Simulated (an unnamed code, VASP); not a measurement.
Two plane-wave programs on SiC20

Contents of INCAR:

```
  PREC = Accurate
  ENCUT = 520
  EDIFF = 1E-7
  ISMEAR = 0
  SIGMA = 0.1
  LREAL = Auto
  LASPH = True
  NELM = 60
  ALGO = Normal
  ISIF = 2
  LWAVE = False
  LCHARG = False
  LDIPOL = True
  IDIPOL = 3
  DIPOL = 0.5 0.5 0.306
  GGA = PE
  IVDW = 12
  NBANDS = 58
```

File KPOINTS:

```
regular mesh
0
Gamma
  6 4 1
```

The input POSCAR:

```
SiC20
1.0
    4.9300510483      0.0000000000      0.0000000000
   -1.2325127621      7.0736882673      0.0000000000
    0.0000000000      0.0000000000     22.1293523549
C Si
20 1
Direct
    0.3858166895      0.5432667578      0.1807554029
    0.8858166895      0.5432667578      0.1807554029
    0.2722014076      0.0888056305      0.2267404590
    0.7722014076      0.0888056305      0.2267404590
    0.4009962183      0.6039848731      0.2420688497
    0.9009962183      0.6039848731      0.2420688497
    0.0297911243      0.1191644973      0.2573972018
    0.5297911243      0.1191644973      0.2573972018
    0.1585861258      0.6343445031      0.2727255152
    0.6585861258      0.6343445031      0.2727255152
    0.0461074868      0.1844301691      0.3199090572
    0.5461074868      0.1844301691      0.3199090572
    0.1537589873      0.6150359018      0.3368154657
    0.6537589873      0.6150359018      0.3368154657
    0.3084764848      0.2339064522      0.3480645378
    0.8084764848      0.2339064522      0.3480645378
    0.3880568074      0.5522270554      0.3629961795
    0.8880568074      0.5522270554      0.3629961795
    0.3445502047      0.3782016492      0.3944694004
    0.8445502047      0.3782016492      0.3944694004
    0.4695502047      0.3782016492      0.5345548376
```

Input for the unnamed code:

```yaml
crystal:
  lattice:
    - [4.9300510483, 0.0, 0.0]
    - [-1.2325127621, 7.0736882673, 0.0]
    - [0.0, 0.0, 22.1293523549]
  atoms:
    - { symbol: C, position: [0.3858166895, 0.5432667578, 0.1807554029] }
    - { symbol: C, position: [0.8858166895, 0.5432667578, 0.1807554029] }
    - { symbol: C, position: [0.2722014076, 0.0888056305, 0.226740459] }
    - { symbol: C, position: [0.7722014076, 0.0888056305, 0.226740459] }
    - { symbol: C, position: [0.4009962183, 0.6039848731, 0.2420688497] }
    - { symbol: C, position: [0.9009962183, 0.6039848731, 0.2420688497] }
    - { symbol: C, position: [0.0297911243, 0.1191644973, 0.2573972018] }
    - { symbol: C, position: [0.5297911243, 0.1191644973, 0.2573972018] }
    - { symbol: C, position: [0.1585861258, 0.6343445031, 0.2727255152] }
    - { symbol: C, position: [0.6585861258, 0.6343445031, 0.2727255152] }
    - { symbol: C, position: [0.0461074868, 0.1844301691, 0.3199090572] }
    - { symbol: C, position: [0.5461074868, 0.1844301691, 0.3199090572] }
    - { symbol: C, position: [0.1537589873, 0.6150359018, 0.3368154657] }
    - { symbol: C, position: [0.6537589873, 0.6150359018, 0.3368154657] }
    - { symbol: C, position: [0.3084764848, 0.2339064522, 0.3480645378] }
    - { symbol: C, position: [0.8084764848, 0.2339064522, 0.3480645378] }
    - { symbol: C, position: [0.3880568074, 0.5522270554, 0.3629961795] }
    - { symbol: C, position: [0.8880568074, 0.5522270554, 0.3629961795] }
    - { symbol: C, position: [0.3445502047, 0.3782016492, 0.3944694004] }
    - { symbol: C, position: [0.8445502047, 0.3782016492, 0.3944694004] }
    - { symbol: Si, position: [0.4695502047, 0.3782016492, 0.5345548376] }
basis:
  ecutwfc: 420
kpoints:
  mp_grid: { grid: [6, 4, 1] }
hamiltonian:
  xc: pbe
  pseudopotentials: { kind: paw, paw: { folder: soft_1 } }
  dispersion: d3bj
scf:
  occupations: { method: gaussian, width: 0.1 }
output:
  forces: true
  eigenvalues: true
efield:
  axis: 3
  dipole_correction: true
  ramp_width: 0.04
```

Alike in both runs: task single point; functional PBE; dispersion D3(BJ); k mesh 6 × 4 × 1; occupations gaussian, width 0.1 eV; no spin polarisation.

```csv
,VASP,unnamed code
version,VASP 6.6.1,unnamed code
potentials or method,"VASP PAW PBE potentials, release 64 (C, Si)","scalar-relativistic, plane waves, PAW"
plane-wave cutoff (eV),520,420
valence electrons in the cell,84,84
```

```csv
,VASP,unnamed code,unnamed code less VASP
gap on the k mesh at the Fermi level (eV),none,none,-
rms of the force components (eV/Å),0.739,0.747,+0.0076
```

Atom by atom the forces differ by 0.020 eV/Å (rms over components). A gap of «none» marks a metal or a gap that the smearing closes. The unnamed code's warnings: vacuum below fermi.

How long it took:

|  | unnamed code | VASP |
| --- | --- | --- |
| wall time | 43 s | not given |
| run on | 4 threads | 1 core |
| processor | Intel Xeon Platinum 8488C (Sapphire Rapids) | AMD EPYC 9R45 (Zen 5) |
| launch command | `dft run input.yaml --threads 4 --pin off --max-ram 12288MiB --backend cpu --events-out ev --progress --plain --runs-dir out` | `mpirun -np 1 vasp_std > vasp.out` |

Each run was timed once on a shared host, so it is rough. A run may also have computed things that aren't shown. The unnamed code was a development build. These times show the scale of the cost.
